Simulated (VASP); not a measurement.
A run of VASP 6.6.1:

File POSCAR:

```
TiO2
1.0
    6.0942621275     -1.8665580894     -0.0044984335
    6.0942621275      1.8665580894     -0.0044984335
   -1.9143653903      0.0000000000      6.2748234672
Ti O
4 8
Direct
    0.8993895498      0.8993895498      0.2903793376
    0.1944891783      0.1944891783      0.2827184628
    0.1006104502      0.1006104502      0.7096206624
    0.8055108217      0.8055108217      0.7172815372
    0.3615386237      0.3615386237      0.2941652901
    0.2639677522      0.2639677522      0.6529708900
    0.8669615798      0.8669615798      0.9963067525
    0.7360322478      0.7360322478      0.3470291100
    0.9416789456      0.9416789456      0.6295383479
    0.1330384202      0.1330384202      0.0036932475
    0.6384613763      0.6384613763      0.7058347099
    0.0583210544      0.0583210544      0.3704616521
```

File INCAR.step1:

```
PREC = Accurate
ENCUT = 520
ISMEAR = -1
SIGMA = 0.05
LREAL = False
LASPH = True
NELM = 60
NBANDS = 60
GGA = PE
ALGO = Normal
EDIFF = 1E-4
LWAVE = True
LCHARG = False
KPAR = 4
```

The input INCAR.step2:

```
PREC = Accurate
ENCUT = 520
EDIFF = 1E-6
ISMEAR = -1
SIGMA = 0.05
LREAL = False
LASPH = True
NELM = 60
ALGO = Normal
ISIF = 2
LWAVE = False
LCHARG = True
METAGGA = R2SCAN
LMIXTAU = True
LVHAR = True
NBANDS = 60
ISTART = 1
KPAR = 4
```

KPOINTS

```
Automatic mesh
0
Gamma
  8 8 4
```

Potentials or basis: VASP PAW PBE potentials, release 64 (Ti_sv, O).

Run with:

```console
$ cat potpaw_PBE.64/Ti_sv/POTCAR potpaw_PBE.64/O/POTCAR > POTCAR
$ cp INCAR.step1 INCAR
$ mpirun -np 4 vasp_std > vasp.out
$ cp INCAR.step2 INCAR
$ mpirun -np 4 vasp_std > vasp.out
```

Hardware: 4 MPI ranks on Oxide Virtual Turin-like Processor, on a shared host.

Question: How long does it take, and how much memory?

Answer: Run time: 33 min on 4 MPI ranks on Oxide Virtual Turin-like Processor, with other jobs on the host, peak memory 0.69 GiB a rank. Counts: k points 78.
